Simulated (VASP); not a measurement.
# TaRh3N4 (I4/mmm) in VASP: single point with PBE

Aim: the single point of TaRh3N4 with PBE.

Everything below comes from runs of VASP 6.6.1. Logs are shortened: lines on timing, memory, paths and dates and some standing lists are left out, and cuts for length are marked.

## (1) The cell of the first run

It takes space group I4/mmm (No. 139, tetragonal). Conventional cell: a = 4.380 Å, b = 4.380 Å, c = 8.641 Å, α = 90.00°, β = 90.00°, γ = 90.00°. Within 2.9 Å of Ta (site symmetry 4/mmm) lie 6 N at 2.16 to 2.19 Å. Rh (site symmetry -4m2) has 6 N at 2.16 to 2.19 Å within 2.9 Å. Rh (site symmetry 4/mmm) has 6 N at 2.16 to 2.19 Å within 2.9 Å. Within 2.9 Å of N (site symmetry 4mm) lie 1 Ta at 2.16 Å and 5 Rh at 2.16 to 2.19 Å. N (site symmetry mmm) has 4 Rh at 2.16 to 2.19 Å and 2 Ta at 2.19 Å within 2.9 Å.

## (2) Single point, PBE, collinear spin, ferromagnetic start

File INCAR:

```
SYSTEM = TaRh3N4
  PREC = Accurate
  ENCUT = 520
  EDIFF = 1E-6
  ISMEAR = 0
  SIGMA = 0.15
  LREAL = .False.
  LASPH = .True.
  NELM = 150
  ALGO = Normal
  ISIF = 2
  LWAVE = .False.
  LCHARG = .False.
  ISPIN = 2
  MAGMOM = 0 1 1 1 0 0 0 0
  LORBIT = 11
  LMAXMIX = 4
  GGA = PE
  NBANDS = 52
```

File KPOINTS:

```
Automatic mesh
0
Gamma
  4 4 4
  0 0 0
```

File POSCAR:

```
TaRh3N4
1.0
   -2.1898598750      2.1898598750      4.3204996998
    2.1898598750     -2.1898598750      4.3204996998
    2.1898598750      2.1898598750     -4.3204996998
Ta Rh N
1 3 4
Direct
    0.0000000000      0.0000000000      0.0000000000
    0.7500000000      0.2500000000      0.5000000000
    0.5000000000      0.5000000000      0.0000000000
    0.2500000000      0.7500000000      0.5000000000
    0.7502622782      0.7502622782      0.0000000000
    0.0000000000      0.5000000000      0.5000000000
    0.2497377218      0.2497377218      0.0000000000
    0.5000000000      0.0000000000      0.5000000000
```

Potentials or basis: VASP PAW PBE potentials, release 64 (Ta_pv, Rh_pv, N).

Launch:

```sh
$ cat potpaw_PBE.64/Ta_pv/POTCAR potpaw_PBE.64/Rh_pv/POTCAR potpaw_PBE.64/N/POTCAR > POTCAR
$ mpirun -np 1 vasp_std > vasp.out
```

OUTCAR:

```text
SYSTEM = TaRh3N4
   PREC = Accurate
   ENCUT = 520
   EDIFF = 1E-6
   ISMEAR = 0
   LREAL = .False.
   LASPH = .True.
   NELM = 150
   ISIF = 2
   ISPIN = 2
   LORBIT = 11
   GGA = PE

 ion  position               nearest neighbor table
   1  0.000  0.000  0.000-   5 2.16   7 2.16   6 2.19   8 2.19   6 2.19   8 2.19   2 3.08   4 3.08
                             2 3.08   4 3.08   2 3.08   2 3.08   4 3.08   4 3.08   3 3.10   3 3.10
   2  0.750  0.250  0.500-   6 2.16   8 2.16   7 2.19   5 2.19   5 2.19   7 2.19   3 3.08   1 3.08
                             1 3.08   3 3.08   3 3.08   3 3.08   1 3.08   1 3.08   4 3.10   4 3.10
   3  0.500  0.500  0.000-   5 2.16   7 2.16   6 2.19   8 2.19   8 2.19   6 2.19   2 3.08   4 3.08
                             2 3.08   4 3.08   4 3.08   4 3.08   2 3.08   2 3.08   1 3.10   1 3.10
   4  0.250  0.750  0.500-   6 2.16   8 2.16   7 2.19   5 2.19   5 2.19   7 2.19   3 3.08   1 3.08
                             1 3.08   3 3.08   3 3.08   1 3.08   1 3.08   3 3.08   2 3.10   2 3.10
   5  0.750  0.750  0.000-   1 2.16   3 2.16   2 2.19   4 2.19   2 2.19   4 2.19
   6  0.000  0.500  0.500-   2 2.16   4 2.16   3 2.19   1 2.19   1 2.19   3 2.19
   7  0.250  0.250  0.000-   1 2.16   3 2.16   2 2.19   4 2.19   2 2.19   4 2.19
   8  0.500  0.000  0.500-   2 2.16   4 2.16   3 2.19   1 2.19   3 2.19   1 2.19

  LATTYP: Found a body centered tetragonal cell.
 ALAT       =     4.3797197500
 C/A-ratio  =     1.9729571509

  Lattice vectors:

 A1 = (  -2.1898598750,   2.1898598750,   4.3204996998)
 A2 = (   2.1898598750,  -2.1898598750,   4.3204996998)
 A3 = (   2.1898598750,   2.1898598750,  -4.3204996998)

Analysis of symmetry for initial positions (statically):
=====================================================================
 Subroutine PRICEL returns:
 Original cell was already a primitive cell.

 Routine SETGRP: Setting up the symmetry group for a
 body centered tetragonal supercell.

 Subroutine GETGRP returns: Found 16 space group operations
 (whereof 16 operations were pure point group operations)
 out of a pool of 16 trial point group operations.

The static configuration has the point symmetry D_4h.

Analysis of symmetry for dynamics (positions and initial velocities):
=====================================================================
 Subroutine PRICEL returns:
 Original cell was already a primitive cell.

 Routine SETGRP: Setting up the symmetry group for a
 body centered tetragonal supercell.

 Subroutine GETGRP returns: Found 16 space group operations
 (whereof 16 operations were pure point group operations)
 out of a pool of 16 trial point group operations.

The dynamic configuration has the point symmetry D_4h.

Analysis of structural, dynamic, and magnetic symmetry:
=====================================================================
 Subroutine PRICEL returns:
 Original cell was already a primitive cell.

 Routine SETGRP: Setting up the symmetry group for a
[... 160 lines left out ...]
 fundamental gap:      0.1592890458
 Fermi energy:        10.2206886904

 spin component 1

 k-point     1 :       0.0000    0.0000    0.0000
  band No.  band energies     occupation
      1     -36.6371      1.00000
      2     -36.5907      1.00000
      3     -36.5907      1.00000
      4     -36.5818      1.00000
      5     -36.4958      1.00000
      6     -36.4896      1.00000
[... 678 lines left out ...]
     49      17.7793      0.00000
     50      17.8435      0.00000
 Fermi energy:        10.2206886904

 spin component 2

 k-point     1 :       0.0000    0.0000    0.0000
  band No.  band energies     occupation
      1     -36.6371      1.00000
      2     -36.5907      1.00000
      3     -36.5907      1.00000
      4     -36.5818      1.00000
      5     -36.4958      1.00000
      6     -36.4896      1.00000
[... 678 lines left out ...]
     49      17.7793      0.00000
     50      17.8435      0.00000
 [bands above 50 left out]

------------------------ aborting loop because EDIFF is reached ----------------------------------------

  FORCE on cell =-STRESS in cart. coord.  units (eV):
  Direction    XX          YY          ZZ          XY          YZ          ZX
  --------------------------------------------------------------------------------------
  -------------------------------------------------------------------------------------
  Total       -0.0384448     -0.0384448     -0.0016661      0.0000000     -0.0000000      0.0000000
  in kB       -0.7432272     -0.7432272     -0.0322099      0.0000000     -0.0000000      0.0000000
  external PRESSURE =      -0.5062214 kB  Pullay stress =       0.0000000 kB

 VOLUME and BASIS-vectors are now :
 -----------------------------------------------------------------------------
  energy-cutoff  :      520.00
  volume of cell :       82.88
      direct lattice vectors                 reciprocal lattice vectors
    -2.189859875  2.189859875  4.320499700     0.000000000  0.228325111  0.115727354
     2.189859875 -2.189859875  4.320499700     0.228325111  0.000000000  0.115727354
     2.189859875  2.189859875 -4.320499700     0.228325111  0.228325111  0.000000000

 POSITION                                       TOTAL-FORCE (eV/Angst)
 -----------------------------------------------------------------------------------
      0.00000      0.00000      0.00000        -0.000000     -0.000000     -0.000000
      0.00000      2.18986      2.16025        -0.000000     -0.000000      0.000000
      0.00000      0.00000      4.32050        -0.000000     -0.000000     -0.000000
      2.18986      0.00000      2.16025        -0.000000     -0.000000      0.000000
      0.00000      0.00000      6.48302         0.000000      0.000000     -0.017610
      2.18986      0.00000      0.00000        -0.000000     -0.000000     -0.000000
      0.00000      0.00000      2.15798         0.000000      0.000000      0.017610
      0.00000      2.18986      0.00000        -0.000000     -0.000000     -0.000000
 -----------------------------------------------------------------------------------
    total drift:                               -0.000000     -0.000000     -0.000000

  FREE ENERGIE OF THE ION-ELECTRON SYSTEM (eV)
  ---------------------------------------------------
  free  energy   TOTEN  =       -64.8571059632 eV

  energy  without entropy=      -64.8372671613  energy(sigma->0) =      -64.84718656

 total charge

# of ion       s       p       d       tot
------------------------------------------
    1        0.313   6.238   2.124   8.674
    2        0.288   6.261   7.205  13.754
    3        0.294   6.263   7.191  13.749
    4        0.288   6.261   7.205  13.754
    5        1.243   2.392   0.000   3.635
    6        1.236   2.437   0.000   3.672
    7        1.243   2.392   0.000   3.635
    8        1.236   2.437   0.000   3.672
--------------------------------------------------
tot          6.139  34.681  23.724  64.545

 magnetization (x)

# of ion       s       p       d       tot
------------------------------------------
    1        0.000   0.000   0.000   0.000
    2        0.000   0.000  -0.000  -0.000
    3        0.000   0.000   0.000   0.000
    4        0.000   0.000  -0.000  -0.000
    5       -0.000  -0.000   0.000  -0.000
    6       -0.000  -0.000   0.000  -0.000
    7       -0.000  -0.000   0.000  -0.000
    8       -0.000  -0.000   0.000  -0.000
--------------------------------------------------
tot         -0.000  -0.000   0.000  -0.000
```

stdout:

```text
POSCAR found type information on POSCAR TaRhN
 POSCAR found :  3 types and       8 ions
 scaLAPACK will be used
 LDA part: xc-table for (Slater+PW92), standard interpolation
 POSCAR, INCAR and KPOINTS ok, starting setup
 FFT: planning ... GRIDC
 FFT: planning ... GRID_SOFT
 FFT: planning ... GRID
 WAVECAR not read
 entering main loop
```

It took 3.6 min on 1 thread of Intel Xeon 8259CL, shared host; peak memory 0.29 GiB.

What came out:

```
Free energy                                           : -64.8571 eV
Pressure                                              : -0.1 GPa
Largest force                                         : 0.018 eV/Å
Band gap on the k mesh                                : zero (filled and empty bands overlap)
Net moment                                            : 0.00 μB per cell
Valence electrons inside the program's atomic spheres : Ta 8.67; Rh 13.75; N 3.63, 3.67 (each value once)
```

Forces in eV/Å, atoms in the order of the input:
```
Ta   0.000  0.000  0.000
Rh   0.000  0.000  0.000
Rh   0.000  0.000  0.000
Rh   0.000  0.000  0.000
N    0.000  0.000 -0.018
N    0.000  0.000  0.000
N    0.000  0.000  0.018
N    0.000  0.000  0.000
```

Caveat: the k points lie up to 0.40 Å⁻¹ apart, too coarse for converged energies and pressures of a metal; spin-orbit coupling is left out, which moves the levels of the heavy elements.

The gap in the log of VASP goes by the Fermi energy; the results here count the filled bands.